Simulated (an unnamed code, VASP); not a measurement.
**Two plane-wave programs on NbTe**

INCAR

```
SYSTEM = NbTe
ALGO     = Normal         ! electronic algorithm
EDIFF    = 1E-6           ! SCF threshold, eV
ENCUT    = 500            ! plane-wave cutoff, eV
GGA      = PS             ! functional
GGA_COMPAT= .False.      
ISIF     = 2              ! what is computed and relaxed
ISMEAR   = 0              ! smearing method
ISPIN    = 2              ! spin polarisation
LASPH    = .True.         ! aspherical terms in the spheres
LCHARG   = .False.        ! write CHGCAR
LMAXMIX  = 4              ! l up to which the mixer works
LORBIT   = 11             ! projections on sites
LREAL    = .False.        ! projectors in reciprocal space
LWAVE    = .False.        ! write WAVECAR
MAGMOM   = 1.49 0         ! initial moments
NBANDS   = 20             ! bands
NELM     = 200            ! most SCF steps
PREC     = Accurate       ! precision mode
SIGMA    = 0.05           ! smearing width, eV
```

KPOINTS

```
k-points
0
Gamma
  8 8 8
  0 0 0
```

The input POSCAR:

```
NbTe
1.0
    0.0156713832      3.1342766319      3.1342766319
    3.1499480151      0.0000000000      3.1499480151
    3.1342766319      3.1342766319      0.0156713832
Nb Te
1 1
Direct
    0.0000000000      0.0000000000      0.0000000000
    0.2500000000      0.2500000000      0.2500000000
```

Input for the unnamed code:

```yaml
crystal:
  lattice:
    - [0.0156713832, 3.1342766319, 3.1342766319]
    - [3.1499480151, 0.0, 3.1499480151]
    - [3.1342766319, 3.1342766319, 0.0156713832]
  atoms:
    - { symbol: Nb, position: [0.0, 0.0, 0.0], spin: 1.49 }
    - { symbol: Te, position: [0.25, 0.25, 0.25] }
basis:
  ecutwfc: 420
  ecutrho_ratio: 4
kpoints:
  mp_grid: { grid: [8, 8, 8] }
hamiltonian:
  xc: pbesol
scf:
  occupations: { method: gaussian, width: 0.05 }
output:
  forces: true
  stress: true
  eigenvalues: true
  populations: true
magnetization:
  spin_polarized: true
```

Change from the starting cell: strain e5 = +0.01, atoms carried along.

Alike in both runs: task single point; functional PBEsol; k mesh 8 × 8 × 8; occupations gaussian, width 0.05 eV; collinear spin.

|  | VASP | unnamed code |
| --- | --- | --- |
| version | VASP 6.6.1 | unnamed code |
| potentials or method | VASP PAW PBE potentials, release 64 (Nb_sv, Te), cutoff 500 eV | scalar-relativistic, plane waves, PAW |
| valence electrons in the cell | 19 | 29 |

|  | VASP | unnamed code | unnamed code less VASP |
| --- | --- | --- | --- |
| gap on the k mesh at the Fermi level (eV) | none | none | - |
| pressure (GPa) | 0.0 | 0.0 | +0.05 |
| traceless stress, the component that is largest in VASP (GPa) | -0.54 | -0.54 | -0.001 |
| rms of the force components (eV/Å) | 0.079 | 0.079 | +0.0001 |
| net moment per atom (μB) | 1.01 | 1.01 | +0.001 |
| size of the moment on the site where the two differ most (μB) | 1.46 | 1.35 | -0.111 |

VASP's potentials were made for PBE, not for PBEsol. Site moments also hang on the region over which each program counts them. Atom by atom the forces differ by 0.000 eV/Å (rms over components). A gap of «none» marks a metal or a gap that the smearing closes. VASP's potentials hold 19 valence electrons a cell and the unnamed code's 29, so a difference there can come from the potentials and not from the codes.

Neither program's run includes spin-orbit coupling.
